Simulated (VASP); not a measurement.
# Be3CdO4 (P4mm) in VASP: notebook

The runs below take Be3CdO4 through single point, with PBE.

All numbers are computed with VASP 6.6.1; they aren't measurements. Logs are shortened: lines on timing, memory, paths and dates and some standing lists are left out, and cuts for length are marked.

### Step 1. The cell of the first run

Symmetry: P4mm, No. 99, tetragonal system. The conventional cell has a = 5.183 Å, b = 5.183 Å, c = 4.690 Å, α = 90.00°, β = 90.00°, γ = 90.00°. Be (site symmetry 2mm) has 2 O at 1.51 Å within 2.0 Å. Within 3.1 Å of Be (site symmetry 4mm) lie 2 Cd at 2.34 to 2.35 Å and 4 Be at 2.71 Å and 8 O at 2.75 Å. Within 3.1 Å of Cd (site symmetry 4mm) lie 6 Be at 2.34 to 3.01 Å. Within 2.0 Å of O (site symmetry m) lie 1 Be at 1.51 Å and 1 O at 1.56 Å.

The cell was generated, and may not be a known phase.

### Step 2. Single point, PBE

File INCAR:

```
  PREC = Accurate
  ENCUT = 600
  EDIFF = 1E-6
  ISMEAR = 0
  SIGMA = 0.15
  LREAL = False
  LASPH = True
  NELM = 120
  ALGO = Normal
  ISIF = 2
  LWAVE = False
  LCHARG = False
  GGA = PE
  NBANDS = 31
  GGA_COMPAT = False
```

File KPOINTS:

```
regular mesh
0
Gamma
  3 3 2
```

File POSCAR:

```
Be3CdO4
1.0
    5.1830038780      0.0000000000      0.0000000000
    0.0000000000      5.1830038780      0.0000000000
    0.0000000000      0.0000000000      4.6896011404
Be Cd O
3 1 4
Direct
    0.5000000000      0.0000000000      0.0527004731
    0.0000000000      0.5000000000      0.0527004731
    0.5000000000      0.5000000000      0.8803636942
    0.5000000000      0.5000000000      0.3805445664
    0.6502130955      0.0000000000      0.7771239733
    0.3497869045      0.0000000000      0.7771239733
    0.0000000000      0.6502130955      0.7771239733
    0.0000000000      0.3497869045      0.7771239733
```

Potentials or basis: VASP PAW PBE potentials, release 64 (Be, Cd, O).

The run is started by

```console
$ cat potpaw_PBE.64/Be/POTCAR potpaw_PBE.64/Cd/POTCAR potpaw_PBE.64/O/POTCAR > POTCAR
$ mpirun -np 1 vasp_std > vasp.out
```

OUTCAR:

```text
PREC = Accurate
   ENCUT = 600
   EDIFF = 1E-6
   ISMEAR = 0
   LREAL = False
   LASPH = True
   NELM = 120
   ISIF = 2
   GGA = PE

 ion  position               nearest neighbor table
   1  0.500  0.000  0.053-   5 1.51   6 1.51   4 3.01   4 3.01
   2  0.000  0.500  0.053-   7 1.51   8 1.51   4 3.01   4 3.01
   3  0.500  0.500  0.880-   4 2.34   4 2.35
   4  0.500  0.500  0.381-   3 2.34   3 2.35   1 3.01   2 3.01   1 3.01   2 3.01
   5  0.650  0.000  0.777-   1 1.51   6 1.56
   6  0.350  0.000  0.777-   1 1.51   5 1.56
   7  0.000  0.650  0.777-   2 1.51   8 1.56
   8  0.000  0.350  0.777-   2 1.51   7 1.56

  LATTYP: Found a simple tetragonal cell.
 ALAT       =     5.1830038780
 C/A-ratio  =     0.9048037105

  Lattice vectors:

 A1 = (   5.1830038780,   0.0000000000,   0.0000000000)
 A2 = (   0.0000000000,   5.1830038780,   0.0000000000)
 A3 = (   0.0000000000,   0.0000000000,   4.6896011404)

Analysis of symmetry for initial positions (statically):
=====================================================================
 Subroutine PRICEL returns:
 Original cell was already a primitive cell.

 Routine SETGRP: Setting up the symmetry group for a
 simple tetragonal supercell.

 Subroutine GETGRP returns: Found  8 space group operations
 (whereof  8 operations were pure point group operations)
 out of a pool of 16 trial point group operations.

The static configuration has the point symmetry C_4v.

Analysis of symmetry for dynamics (positions and initial velocities):
=====================================================================
 Subroutine PRICEL returns:
 Original cell was already a primitive cell.

 Routine SETGRP: Setting up the symmetry group for a
 simple tetragonal supercell.

 Subroutine GETGRP returns: Found  8 space group operations
 (whereof  8 operations were pure point group operations)
 out of a pool of 16 trial point group operations.

The dynamic configuration has the point symmetry C_4v.

 Subroutine INISYM returns: Found  8 space group operations
 (whereof  8 operations are pure point group operations),
 and found     1 'primitive' translations

[... 87 lines left out ...]
   EDIFF  = 0.1E-05   stopping-criterion for ELM
   LREAL  =      F    real-space projection
   EDIFFG = 0.1E-04   stopping-criterion for IOM
   NSW    =      0    number of steps for IOM
   IBRION =     -1    ionic relax: 0-MD 1-quasi-New 2-CG
   NFREE  =      0    steps in history (QN), initial steepest desc. (CG)
   ISIF   =      2    stress and relaxation
   ISYM   =      2    0-nonsym 1-usesym 2-fastsym
   POTIM  = 0.5000    time-step for ionic-motion
   TEBEG  =    0.0;   TEEND  =   0.0 temperature during run
   PSTRESS=    0.0 pullay stress
   NELECT =      42.0000    total number of electrons
   NUPDOWN=      -1.0000    fix difference up-down
   EMIN   =  10.00;   EMAX   =-10.00  energy-range for DOS
   EFERMI =   0.00;   METHOD = LEGACY
   ISMEAR =     0;   SIGMA  =   0.15  broadening in eV -4-tet -1-fermi 0-gaus
   EFERMI_NEDOS =   21; number of points for ismear=-14 and -15
   IALGO  =     38    algorithm
   IMIX   =      4    mixing-type and parameters
     AMIX     =   0.40;   BMIX     =  1.00
     AMIX_MAG =   1.60;   BMIX_MAG =  1.00
  volume/ion in A,a.u.               =      15.75       106.27
  Fermi-wavevector in a.u.,A,eV,Ry     =   1.135163  2.145147 17.532403  1.288595
  Thomas-Fermi vector in A             =   2.271868
   LORBIT       =      0    0 simple, 1 ext, 2 COOP (PROOUT), +10 PAW based schemes
   GGA     = PE    functional components
   LHFCALC =     F    Hartree Fock is set to
   AEXX    =    0.0000 exact exchange contribution
   IVDW    =     0    specifies the selected vdW correction
   LEPSILON=     F    determine dielectric tensor
   LRPA    =     F    only Hartree local field effects (RPA)
 non-spin polarized calculation
 Gauss-broadening in eV      SIGMA  =   0.15
  energy-cutoff  :      600.00
  volume of cell :      125.98
 maximum number of plane-waves:      4226
 NGX is ok and might be reduce to    42

 number of electron      41.9999998 magnetization

 Free energy of the ion-electron system (eV)
  ---------------------------------------------------
  ext. energy  EPLUGINS =         0.00000000
  ---------------------------------------------------
  free energy    TOTEN  =       -29.80290344 eV

  energy without entropy =      -29.77424436  energy(sigma->0) =      -29.78857390

 E-fermi :   0.7389     XC(G=0):  -8.4592

 val. band max:        0.6697247872   @ k =   0.3333   0.3333   0.0000
 cond. band min:       0.8959689189   @ k =   0.0000   0.0000   0.0000
 fundamental gap:      0.2262441317
 Fermi energy:         0.7388672361

 k-point     1 :       0.0000    0.0000    0.0000
  band No.  band energies     occupation
      1     -21.0126      2.00000
      2     -20.6875      2.00000
      3     -14.7863      2.00000
      4     -14.7863      2.00000
      5      -8.4052      2.00000
      6      -8.0045      2.00000
[... 193 lines left out ...]
     30       6.8862      0.00000
     31       9.3934      0.00000

------------------------ aborting loop because EDIFF is reached ----------------------------------------

  FORCE on cell =-STRESS in cart. coord.  units (eV):
  Direction    XX          YY          ZZ          XY          YZ          ZX
  --------------------------------------------------------------------------------------
  -------------------------------------------------------------------------------------
  Total        0.7326288      0.7326288     -0.0064755      0.0000000      0.0000000      0.0000000
  in kB        9.3174187      9.3174187     -0.0823542      0.0000000      0.0000000      0.0000000
  external PRESSURE =       6.1841610 kB  Pullay stress =       0.0000000 kB

 VOLUME and BASIS-vectors are now :
 -----------------------------------------------------------------------------
  energy-cutoff  :      600.00
  volume of cell :      125.98
      direct lattice vectors                 reciprocal lattice vectors
     5.183003878  0.000000000  0.000000000     0.192938308  0.000000000  0.000000000
     0.000000000  5.183003878  0.000000000     0.000000000  0.192938308  0.000000000
     0.000000000  0.000000000  4.689601140     0.000000000  0.000000000  0.213237751

 POSITION                                       TOTAL-FORCE (eV/Angst)
 -----------------------------------------------------------------------------------
      2.59150      0.00000      0.24714        -0.000000      0.000000      0.129328
      0.00000      2.59150      0.24714         0.000000      0.000000      0.129328
      2.59150      2.59150      4.12855         0.000000      0.000000      0.036149
      2.59150      2.59150      1.78460         0.000000      0.000000     -0.023525
      3.37006      0.00000      3.64440         0.212605      0.000000     -0.067820
      1.81295      0.00000      3.64440        -0.212605      0.000000     -0.067820
      0.00000      3.37006      3.64440         0.000000      0.212605     -0.067820
      0.00000      1.81295      3.64440         0.000000     -0.212605     -0.067820
 -----------------------------------------------------------------------------------
    total drift:                                0.000000     -0.000000     -0.002144

  FREE ENERGIE OF THE ION-ELECTRON SYSTEM (eV)
  ---------------------------------------------------
  free  energy   TOTEN  =       -29.8029034415 eV

  energy  without entropy=      -29.7742443631  energy(sigma->0) =      -29.78857390
```

It took 49 s on 1 thread of Intel Xeon 8481C, shared host; peak memory 0.25 GiB.

What came out:

| Item | Value |
| --- | --- |
| Free energy | -29.8029 eV |
| Pressure | 0.6 GPa |
| Largest force | 0.223 eV/Å |
| Band gap on the k mesh | zero (bands 21 and 22 overlap by 0.29 eV) |

Forces on the atoms (eV/Å):
```
Be   0.000  0.000  0.129
Be   0.000  0.000  0.129
Be   0.000  0.000  0.036
Cd   0.000  0.000 -0.024
O    0.213  0.000 -0.068
O   -0.213  0.000 -0.068
O    0.000  0.213 -0.068
O    0.000 -0.213 -0.068
```

Stress tensor (GPa, compression positive):
```
 0.93  0.00  0.00
 0.00  0.93  0.00
 0.00  0.00 -0.01
```

Levels at points of the mesh, in eV from the Fermi level:
| k point | band 18 | band 19 | band 20 | band 21 | band 22 | band 23 | band 24 | band 25 |
| --- | --- | --- | --- | --- | --- | --- | --- | --- |
| (0.00, 0.00, 0.00) | -2.28 | -1.94 | 0.16 | 0.22 | 1.76 | 1.76 | 1.85 | 2.19 |
| (0.00, 0.00, 0.50) | -2.49 | -2.14 | -1.93 | 0.22 | 1.64 | 1.64 | 2.39 | 2.94 |

Caveat: the k points lie up to 0.67 Å⁻¹ apart; semilocal functionals underestimate gaps, and a narrow one can read as zero.

### Step 3. Single point, PBE

This run uses another cell than the first one, of 13.79 Å³/atom.

File INCAR:

```
PREC     = Accurate       # precision mode
ENCUT    = 600            # plane-wave cutoff, eV
EDIFF    = 1E-6           # SCF threshold, eV
ISMEAR   = 0              # smearing method
SIGMA    = 0.15           # smearing width, eV
LREAL    = F              # projectors in reciprocal space
LASPH    = T              # aspherical terms in the spheres
NELM     = 120            # most SCF steps
ALGO     = Normal         # electronic algorithm
ISIF     = 2              # what is computed and relaxed
LWAVE    = F              # write WAVECAR
LCHARG   = F              # write CHGCAR
GGA      = PE             # functional
NBANDS   = 31             # bands
GGA_COMPAT= F
```

File KPOINTS:

```
regular mesh
0
Gamma
  3 3 3
```

File POSCAR:

```
Be3CdO4
1.0
    4.7738932762      0.0000000000      0.0000000000
    0.0000000000      4.7738932762      0.0000000000
    0.0000000000      0.0000000000      4.8409904142
Be Cd O
3 1 4
Direct
    0.5000000000      0.0000000000      0.2925031743
    0.0000000000      0.5000000000      0.2925031743
    0.0000000000      0.0000000000      0.5081954571
    0.5000000000      0.5000000000      0.6323368844
    0.8488234270      0.5000000000      1.0078641725
    0.1511765730      0.5000000000      1.0078641725
    0.5000000000      0.8488234270      1.0078641725
    0.5000000000      0.1511765730      1.0078641725
```

Potentials or basis: VASP PAW PBE potentials, release 64 (Be, Cd, O).

The run is started by

```console
$ cat potpaw_PBE.64/Be/POTCAR potpaw_PBE.64/Cd/POTCAR potpaw_PBE.64/O/POTCAR > POTCAR
$ mpirun -np 1 vasp_std > vasp.out
```

Run time: 47 s. Hardware: 1 thread of Intel Xeon 8481C, shared host; peak memory 0.25 GiB.

It converged, with:

```
Free energy            : -30.9673 eV
Pressure               : 0.8 GPa
Largest force          : 0.251 eV/Å
Band gap on the k mesh : zero (bands 21 and 22 overlap by 0.94 eV)
```

Forces in eV/Å, atoms in the order of the input:
```
Be   0.000  0.000  0.063
Be   0.000  0.000  0.063
Be   0.000  0.000 -0.030
Cd   0.000  0.000  0.021
O   -0.250  0.000 -0.030
O    0.250  0.000 -0.030
O    0.000 -0.250 -0.030
O    0.000  0.250 -0.030
```

Stress tensor (GPa, compression positive):
```
0.57 0.00 0.00
0.00 0.57 0.00
0.00 0.00 1.17
```

Levels at points of the mesh, in eV from the Fermi level:
| k point | band 17 | band 18 | band 19 | band 20 | band 21 | band 22 | band 23 | band 24 |
| --- | --- | --- | --- | --- | --- | --- | --- | --- |
| (0.00, 0.00, 0.00) | -2.40 | -2.40 | -2.30 | 0.52 | 0.52 | 0.68 | 1.02 | 1.82 |

Caveat: the k points lie up to 0.44 Å⁻¹ apart, too coarse for converged energies and pressures of a metal.

The gap in the log of VASP goes by the Fermi energy; the results here count the filled bands.